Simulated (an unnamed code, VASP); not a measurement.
Two plane-wave programs on HPbNO4

Contents of INCAR:

```
ALGO = Normal
EDIFF = 1E-7
ENCUT = 520
GGA = PE
ISIF = 2
ISMEAR = -1
LASPH = True
LCHARG = False
LREAL = False
LWAVE = False
NBANDS = 31
NELM = 80
PREC = Accurate
SIGMA = 0.05
```

Contents of KPOINTS:

```
k-points
0
Gamma
  7 7 5
```

The input POSCAR:

```
HPbNO4
1.0
    4.2593930548      0.0000000000      0.0000000000
    2.0483246299      3.8900457942      0.0000000000
    2.0737954573      1.2958308775      6.3639784264
H Pb N O
1 1 1 4
Direct
    0.8914500000      0.6820200000      0.6279600000
    0.1442600000      0.9287200000      0.8835200000
    0.2567000000      0.2886100000      0.3017100000
    0.8310800000      0.6505600000      0.7840500000
    0.3869400000      0.2238000000      0.1129500000
    0.3110400000      0.0357600000      0.4585600000
    0.0772600000      0.6063300000      0.3227500000
```

input.yaml

```yaml
crystal:
  lattice:
    - [4.2593930548, 0.0, 0.0]
    - [2.0483246299, 3.8900457942, 0.0]
    - [2.0737954573, 1.2958308775, 6.3639784264]
  atoms:
    - { symbol: H, position: [0.89145, 0.68202, 0.62796] }
    - { symbol: Pb, position: [0.14426, 0.92872, 0.88352] }
    - { symbol: "N", position: [0.2567, 0.28861, 0.30171] }
    - { symbol: O, position: [0.83108, 0.65056, 0.78405] }
    - { symbol: O, position: [0.38694, 0.2238, 0.11295] }
    - { symbol: O, position: [0.31104, 0.03576, 0.45856] }
    - { symbol: O, position: [0.07726, 0.60633, 0.32275] }
hamiltonian:
  xc: pbe
  pseudopotentials: { kind: paw }
kpoints:
  mp_grid: { grid: [7, 7, 5] }
scf:
  occupations: { method: fermi_dirac, width: 0.05 }
output:
  forces: true
  stress: true
  eigenvalues: true
```

Alike in both runs: task single point; functional PBE; k mesh 7 × 7 × 5; occupations fermi-dirac, width 0.05 eV; no spin polarisation.

|  | VASP | unnamed code |
| --- | --- | --- |
| version | VASP 6.6.1 | unnamed code |
| potentials or method | VASP PAW PBE potentials, release 64 (H, Pb_d, N, O) | unnamed-code PAW |
| plane-wave cutoff (eV) | 520 | 420 |
| valence electrons in the cell | 44 | 44 |

```csv
,VASP,unnamed code,unnamed code less VASP
gap on the k mesh at the Fermi level (eV),2.76,2.78,+0.026
least direct gap on the mesh (eV),2.78,2.80,+0.026
pressure (GPa),-2.9,-3.4,-0.48
"traceless stress, the component that is largest in VASP (GPa)",1.44,2.13,+0.691
rms of the force components (eV/Å),0.257,0.385,+0.1273
```

Atom by atom the forces differ by 0.132 eV/Å (rms over components). The functional is the same, so the differences come from potentials, cutoffs and numerics.

Spin-orbit coupling is off throughout. Noted on the unnamed code's run: odd divisions of the mesh miss points on the zone boundary, where band edges often lie, so the gap on the mesh can be too wide.

Time and hardware:

- unnamed code: 4.6 s of wall time on 8 threads of an Arm Neoverse V2, started by `dft run input.yaml --threads 8 --pin off --max-ram 20480MiB --backend cpu --events-out ev --progress --plain --runs-dir out`.

Each run was timed once on a host shared with other jobs, which can slow it. A time includes anything else that the run computed. The unnamed code was a development build.
